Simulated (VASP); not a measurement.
# HfB2 (P6/mmm) in VASP: single point with PBE

Aim: the single point of HfB2 with PBE.

Everything below comes from runs of VASP 6.6.1. Logs are shortened: lines on timing, memory, paths and dates and some standing lists are left out, and cuts for length are marked.

### Step 1. The cell of the first run

It takes space group P6/mmm (No. 191, hexagonal). Conventional cell: a = 3.145 Å, b = 3.145 Å, c = 3.487 Å, α = 90.00°, β = 90.00°, γ = 120.00°. Hf (site symmetry 6/mmm) has 12 B at 2.52 Å and 6 Hf at 3.15 Å within 3.3 Å. Within 2.4 Å of B (site symmetry -6m2) lie 3 B at 1.82 Å.

### Step 2. Single point, PBE

The input, INCAR:

```
PREC = Accurate
ENCUT = 520
EDIFF = 1E-6
ISMEAR = 0
SIGMA = 0.1
LREAL = F
LASPH = T
NELM = 60
ALGO = Normal
ISIF = 2
LWAVE = F
LCHARG = F
GGA = PE
ISYM = 0
NBANDS = 15
```

The input, KPOINTS:

```
regular mesh
0
Gamma
  12 8 16
```

The input, POSCAR:

```
HfB2
1.0
    3.1451685393      0.0000000000      0.0000000000
   -1.5725842696      4.4247551571      0.0000000000
    1.5725842696      1.6767173757      2.1465513498
Hf B
1 2
Direct
    0.0000000000      0.0000000000      0.0000000000
    0.8333333333      0.5000000000      0.8333333333
    0.1666666667      0.5000000000      0.1666666667
```

Potentials or basis: VASP PAW PBE potentials, release 64 (Hf_pv, B).

On the command line:

```console
$ cat potpaw_PBE.64/Hf_pv/POTCAR potpaw_PBE.64/B/POTCAR > POTCAR
$ mpirun -np 1 vasp_std > vasp.out
```

OUTCAR:

```text
PREC = Accurate
   ENCUT = 520
   EDIFF = 1E-6
   ISMEAR = 0
   LREAL = F
   LASPH = T
   NELM = 60
   ISIF = 2
   GGA = PE
   ISYM = 0

 ion  position               nearest neighbor table
   1  0.000  0.000  0.000-   3 2.52   2 2.52   2 2.52   3 2.52   2 2.52   3 2.52   3 2.52   2 2.52
                             3 2.52   2 2.52   3 2.52   2 2.52
   2  0.833  0.500  0.833-   3 1.82   3 1.82   3 1.82   1 2.52   1 2.52   1 2.52   1 2.52   1 2.52
                             1 2.52
   3  0.167  0.500  0.167-   2 1.82   2 1.82   2 1.82   1 2.52   1 2.52   1 2.52   1 2.52   1 2.52
                             1 2.52

IMPORTANT INFORMATION: All symmetrisations will be switched off!
NOSYMM: (Re-)initialisation of all symmetry stuff for point group C_1.

----------------------------------------------------------------------------------------

                                     Primitive cell

  volume of cell :      29.8727

  direct lattice vectors                    reciprocal lattice vectors
     3.145168539  0.000000000  0.000000000     0.317947985  0.113000603 -0.321198966
    -1.572584270  4.424755157  0.000000000     0.000000000  0.226001206 -0.176534397
     1.572584270  1.676717376  2.146551350     0.000000000  0.000000000  0.465863535

  length of vectors
     3.145168539  4.695900285  3.145168539     0.465863535  0.286776809  0.465863535

  position of ions in fractional coordinates (direct lattice)
     0.000000000  0.000000000  0.000000000
     0.833333333  0.500000000  0.833333333
     0.166666667  0.500000000  0.166666667

  ion indices of the primitive-cell ions
   primitive index   ion index
                 1           1
                 2           2
                 3           3

----------------------------------------------------------------------------------------

 KPOINTS: regular mesh

Automatic generation of k-mesh.
 Grid dimensions read from file:
 generate k-points for:   12    8   16

 Generating k-lattice:

  Cartesian coordinates                     Fractional coordinates (reciprocal lattice)
     0.026495665  0.009416717 -0.026766581     0.083333333 -0.000000000 -0.000000000
     0.000000000  0.028250151 -0.022066800     0.000000000  0.125000000  0.000000000
     0.000000000  0.000000000  0.029116471     0.000000000  0.000000000  0.062500000

  Length of vectors
     0.038821961  0.035847101  0.029116471

  Shift w.r.t. Gamma in fractional coordinates (k-lattice)
     0.000000000  0.000000000  0.000000000

 -----------------------------------------------------------------------------
|                                                                             |
|           W    W    AA    RRRRR   N    N  II  N    N   GGGG   !!!           |
|           W    W   A  A   R    R  NN   N  II  NN   N  G    G  !!!           |
|           W    W  A    A  R    R  N N  N  II  N N  N  G       !!!           |
|           W WW W  AAAAAA  RRRRR   N  N N  II  N  N N  G  GGG   !            |
|           WW  WW  A    A  R   R   N   NN  II  N   NN  G    G                |
|           W    W  A    A  R    R  N    N  II  N    N   GGGG   !!!           |
|                                                                             |
|     Your reciprocal lattice and k-lattice belong to different lattice       |
|     classes:                                                                |
|                                                                             |
|        The reciprocal lattice is hexagonal,                                 |
|        whereas your k-lattice is triclinic.                                 |
|                                                                             |
|     Results are often still useful ...                                      |
|                                                                             |
 -----------------------------------------------------------------------------

 WARNING: IBZKPT: internal override: KBLOWUP is changed to .FALSE.
      ... skipping the blow-up phase ...

 Subroutine IBZKPT returns following result:
 ===========================================

 Found    772 irreducible k-points:

 Following reciprocal coordinates:
            Coordinates               Weight
  0.000000  0.000000  0.000000      1.000000
  0.083333  0.000000  0.000000      2.000000
  0.166667  0.000000  0.000000      2.000000
  0.250000  0.000000  0.000000      2.000000
  0.333333  0.000000  0.000000      2.000000
  0.416667  0.000000  0.000000      2.000000
[... 16 lines left out ...]
  0.250000  0.250000  0.000000      2.000000
  0.333333  0.250000  0.000000      2.000000
 [... further k-points ...]
   k-points           NKPTS =    772   k-points in BZ     NKDIM =    772   number of bands    NBANDS=     15
   number of dos      NEDOS =    301   number of ions     NIONS =      3
   total plane-waves  NPLWV =  20736
   dimension x,y,z NGX =    24 NGY =   36 NGZ =   24
   dimension x,y,z NGXF=    48 NGYF=   72 NGZF=   48
   ions per type =               1   2
   NGX,Y,Z   is equivalent  to a cutoff of  12.69, 12.74, 12.69 a.u.
   NGXF,Y,Z  is equivalent  to a cutoff of  25.37, 25.49, 25.37 a.u.
 SYSTEM =  unknown system
   PREC   = accura    normal or accurate (medium, high low for compatibility)
   ISTART =      0    job   : 0-new  1-cont  2-samecut
   ICHARG =      2    charge: 1-file 2-atom 10-const
   ISPIN  =      1    spin polarized calculation?
   LNONCOLLINEAR =      F non collinear calculations
   LSORBIT =      F    spin-orbit coupling
   LASPH  =      T    aspherical Exc in radial PAW
   ENCUT  =  520.0 eV  38.22 Ry    6.18 a.u.   5.85  8.73  5.85*2*pi/ulx,y,z
   NELM   =     60;   NELMIN=  2; NELMDL= -5     # of ELM steps
   EDIFF  = 0.1E-05   stopping-criterion for ELM
   LREAL  =      F    real-space projection
   EDIFFG = 0.1E-04   stopping-criterion for IOM
   NSW    =      0    number of steps for IOM
   IBRION =     -1    ionic relax: 0-MD 1-quasi-New 2-CG
   NFREE  =      0    steps in history (QN), initial steepest desc. (CG)
   ISIF   =      2    stress and relaxation
   ISYM   =      0    0-nonsym 1-usesym 2-fastsym
   POTIM  = 0.5000    time-step for ionic-motion
   TEBEG  =    0.0;   TEEND  =   0.0 temperature during run
   PSTRESS=    0.0 pullay stress
   NELECT =      16.0000    total number of electrons
   NUPDOWN=      -1.0000    fix difference up-down
   EMIN   =  10.00;   EMAX   =-10.00  energy-range for DOS
   EFERMI =   0.00;   METHOD = LEGACY
   ISMEAR =     0;   SIGMA  =   0.10  broadening in eV -4-tet -1-fermi 0-gaus
   EFERMI_NEDOS =   21; number of points for ismear=-14 and -15
   IALGO  =     38    algorithm
   IMIX   =      4    mixing-type and parameters
     AMIX     =   0.40;   BMIX     =  1.00
     AMIX_MAG =   1.60;   BMIX_MAG =  1.00
  volume/ion in A,a.u.               =       9.96        67.20
  Fermi-wavevector in a.u.,A,eV,Ry     =   1.329505  2.512400 24.049438  1.767584
  Thomas-Fermi vector in A             =   2.458662
   LORBIT       =      0    0 simple, 1 ext, 2 COOP (PROOUT), +10 PAW based schemes
   GGA     = PE    functional components
   LHFCALC =     F    Hartree Fock is set to
   AEXX    =    0.0000 exact exchange contribution
   IVDW    =     0    specifies the selected vdW correction
   LEPSILON=     F    determine dielectric tensor
   LRPA    =     F    only Hartree local field effects (RPA)
 non-spin polarized calculation
 Gauss-broadening in eV      SIGMA  =   0.10
  energy-cutoff  :      520.00
  volume of cell :       29.87
 maximum number of plane-waves:       819
   NGX = 11   NGY = 17   NGZ = 11

 number of electron      16.0000001 magnetization

 Free energy of the ion-electron system (eV)
  ---------------------------------------------------
  ext. energy  EPLUGINS =         0.00000000
  ---------------------------------------------------
  free energy    TOTEN  =       -26.40092551 eV

  energy without entropy =      -26.39938139  energy(sigma->0) =      -26.40015345

 E-fermi :   7.6815     XC(G=0): -12.5717

 val. band max:        7.6789503039   @ k =   0.0833   0.5000   0.1250
 cond. band min:       7.6975930260   @ k =   0.2500   0.1250   0.4375
 fundamental gap:      0.0186427221
 Fermi energy:         7.6815011956

 k-point     1 :       0.0000    0.0000    0.0000
  band No.  band energies     occupation
      1     -23.0245      2.00000
      2     -22.5330      2.00000
      3     -22.5296      2.00000
      4      -6.0954      2.00000
      5       4.6368      2.00000
      6       4.7444      2.00000
      7       4.7453      2.00000
      8       4.8425      2.00000
      9      11.6270      0.00000
     10      11.6293      0.00000
     11      12.2579      0.00000
     12      12.2585      0.00000
     13      12.5884      0.00000
     14      12.5991      0.00000
     15      12.5998      0.00000

 k-point     2 :       0.0833    0.0000    0.0000
  band No.  band energies     occupation
      1     -23.0343      2.00000
      2     -22.5835      2.00000
      3     -22.5415      2.00000
      4      -5.8394      2.00000
      5       3.7269      2.00000
      6       4.3744      2.00000
      7       4.7883      2.00000
      8       5.7169      2.00000
      9      10.5286      0.00000
     10      10.5691      0.00000
     11      11.9956      0.00000
     12      12.1476      0.00000
     13      13.2778      0.00000
     14      13.4955      0.00000
     15      14.0476      0.00000
[... 365 lines left out ...]
      3     -22.5945      2.00000
      4      -3.3707      2.00000
      5       1.0270      2.00000
      6       2.5489      2.00000
      7       3.8038      2.00000
      8       5.8998      2.00000
      9      10.3464      0.00000
     10      10.4622      0.00000
     11      10.8084      0.00000
     12      12.0593      0.00000
     13      16.2856      0.00000
     14      16.3483      0.00000
     15      18.3216      0.00000

 k-point    24 :       0.3333    0.2500    0.0000
  band No.  band energies     occupation
      1     -23.1497      2.00000
      2     -23.0644      2.00000
      3     -22.6374      2.00000
      4      -3.1503      2.00000
      5       1.0448      2.00000
      6       2.3913      2.00000
      7       3.2516      2.00000
      8       5.2197      2.00000
      9      10.2046      0.00000
     10      11.5944      0.00000
     11      12.1696      0.00000
     12      13.6320      0.00000
     13      14.9515      0.00000
     14      16.9467      0.00000
     15      18.6785      0.00000

 [... further k-points ...]

------------------------ aborting loop because EDIFF is reached ----------------------------------------

  FORCE on cell =-STRESS in cart. coord.  units (eV):
  Direction    XX          YY          ZZ          XY          YZ          ZX
  --------------------------------------------------------------------------------------
  -------------------------------------------------------------------------------------
  Total       -0.0970807     -0.0547581     -0.0529130      0.0095107     -0.0029893     -0.0061530
  in kB       -5.2067772     -2.9368670     -2.8379120      0.5100905     -0.1603262     -0.3300064
  external PRESSURE =      -3.6605187 kB  Pullay stress =       0.0000000 kB

 VOLUME and BASIS-vectors are now :
 -----------------------------------------------------------------------------
  energy-cutoff  :      520.00
  volume of cell :       29.87
      direct lattice vectors                 reciprocal lattice vectors
     3.145168539  0.000000000  0.000000000     0.317947985  0.113000603 -0.321198966
    -1.572584270  4.424755157  0.000000000     0.000000000  0.226001206 -0.176534397
     1.572584270  1.676717376  2.146551350     0.000000000  0.000000000  0.465863535

 POSITION                                       TOTAL-FORCE (eV/Angst)
 -----------------------------------------------------------------------------------
      0.00000      0.00000      0.00000         0.000000     -0.000000      0.000000
      3.14517      3.60964      1.78879         0.004832     -0.005154     -0.003045
      0.00000      2.49183      0.35776        -0.004832      0.005154      0.003045
 -----------------------------------------------------------------------------------
    total drift:                                0.000000      0.000000     -0.000000

  FREE ENERGIE OF THE ION-ELECTRON SYSTEM (eV)
  ---------------------------------------------------
  free  energy   TOTEN  =       -26.4009255142 eV

  energy  without entropy=      -26.3993813919  energy(sigma->0) =      -26.40015345
```

It took 7.6 min on 1 thread of AMD EPYC 7R43 (Zen 3), shared host; peak memory 0.41 GiB.

Results:

- Free energy: -26.4009 eV
- Pressure: -0.4 GPa
- Largest force: 0.008 eV/Å
- Band gap on the k mesh: zero (band 8 reaches 8.22 eV, above the bottom of band 9 at 7.25 eV)

Forces on the atoms (eV/Å):
```
Hf   0.000  0.000  0.000
B    0.005 -0.005 -0.003
B   -0.005  0.005  0.003
```

Caveat: spin-orbit coupling is left out, which moves the levels of the heavy elements.
